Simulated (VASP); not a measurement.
Here is a VASP 6.6.1 calculation.

INCAR

```
SYSTEM = Cl
PREC     = Accurate       ! precision mode
ENCUT    = 500            ! plane-wave cutoff, eV
EDIFF    = 1E-8           ! SCF threshold, eV
ISMEAR   = -1             ! smearing method
SIGMA    = 0.1            ! smearing width, eV
LREAL    = .False.        ! projectors in reciprocal space
LASPH    = .True.         ! aspherical terms in the spheres
NELM     = 120            ! most SCF steps
ALGO     = Normal         ! electronic algorithm
ISIF     = 2              ! what is computed and relaxed
LWAVE    = .False.        ! write WAVECAR
LCHARG   = .False.        ! write CHGCAR
GGA      = PE             ! functional
IBRION   = 8              ! ionic algorithm
NSW      = 1              ! ionic steps
GGA_COMPAT= .False.
```

File KPOINTS:

```
Automatic mesh
0
Gamma
  4 4 4
  0 0 0
```

POSCAR

```
Cl
1.0
    0.0000000000      3.2319300000      3.2319300000
    3.2319300000      0.0000000000      3.2319300000
    3.2319300000      3.2319300000      0.0000000000
Cl
2
Direct
    0.0000000000      0.0000000000      0.0000000000
    0.2500000000      0.2500000000      0.2500000000
```

Potentials or basis: VASP PAW PBE potentials, release 64 (Cl).

Launch:

```sh
$ cat potpaw_PBE.64/Cl/POTCAR > POTCAR
$ mpirun -np 1 vasp_std > vasp.out
```

(1) Predict the highest phonon frequency at Γ.

(2) What does it give for the most unstable mode?

Answers

(1) 0 cm⁻¹.

(2) 280i cm⁻¹.

Caveat: the k points lie up to 0.42 Å⁻¹ apart; some modes are imaginary.

Cost: the PBE phonon run behind this took 37 s of wall time on one MPI rank of Intel Xeon 8481C. The host was shared with other jobs.
